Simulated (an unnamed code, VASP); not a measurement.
**One calculation of CsI, two programs**

File INCAR:

```
SYSTEM = CsI
PREC = Accurate
ENCUT = 500
EDIFF = 1E-6
ISMEAR = 0
SIGMA = 0.02
LREAL = .FALSE.
LASPH = .TRUE.
NELM = 120
ALGO = Normal
ISIF = 2
LWAVE = .FALSE.
LCHARG = .FALSE.
GGA = PE
NBANDS = 15
GGA_COMPAT = .FALSE.
```

KPOINTS

```
regular mesh
0
G
  6 6 6
  0 0 0
```

POSCAR

```
CsI
1.0
    0.0000000000      3.9662256719      3.9662256719
    3.9662256719      0.0000000000      3.9662256719
    3.9662256719      3.9662256719      0.0000000000
Cs I
1 1
Direct
    0.0000000000      0.0000000000      0.0000000000
    0.5000000000      0.5000000000      0.5000000000
```

Input for the unnamed code:

```yaml
crystal:
  lattice:
    - [0.0, 3.9662256719, 3.9662256719]
    - [3.9662256719, 0.0, 3.9662256719]
    - [3.9662256719, 3.9662256719, 0.0]
  atoms:
    - { symbol: Cs, position: [0.0, 0.0, 0.0] }
    - { symbol: I, position: [0.5, 0.5, 0.5] }
basis:
  ecutwfc: 420
kpoints:
  mp_grid: { grid: [6, 6, 6] }
hamiltonian:
  xc: pbe
scf:
  occupations: { method: gaussian, width: 0.02 }
output:
  forces: true
  stress: true
  eigenvalues: true
```

Alike in both runs: task single point; functional PBE; k mesh 6 × 6 × 6; occupations gaussian, width 0.02 eV; no spin polarisation.

|  | VASP | unnamed code |
| --- | --- | --- |
| version | VASP 6.6.1 | unnamed code |
| potentials or method | VASP PAW PBE potentials, release 64 (Cs_sv, I), cutoff 500 eV | scalar-relativistic, plane waves, PAW |
| valence electrons in the cell | 16 | 26 |

|  | VASP | unnamed code | unnamed code less VASP |
| --- | --- | --- | --- |
| gap on the k mesh at the Fermi level (eV) | 3.80 | 3.81 | +0.009 |
| least direct gap on the mesh (eV) | 3.80 | 3.81 | +0.009 |
| pressure (GPa) | -0.2 | -0.2 | -0.02 |

With one functional, cell and mesh, what is left measures potentials, basis and numerics. VASP's potentials hold 16 valence electrons a cell and the unnamed code's 26, so a difference there can come from the potentials and not from the codes.

Neither program's run includes spin-orbit coupling.

Time and hardware:

- unnamed code: 2.7 s of wall time on 1 thread (processor not recorded), started by `dft run input.yaml --threads 1 --pin off --max-ram 2560MiB --backend cpu --events-out ev --progress --plain --runs-dir out`.

Each run was timed once on a shared host, so it is rough. A time includes anything else that the run computed. The unnamed code was a development build.
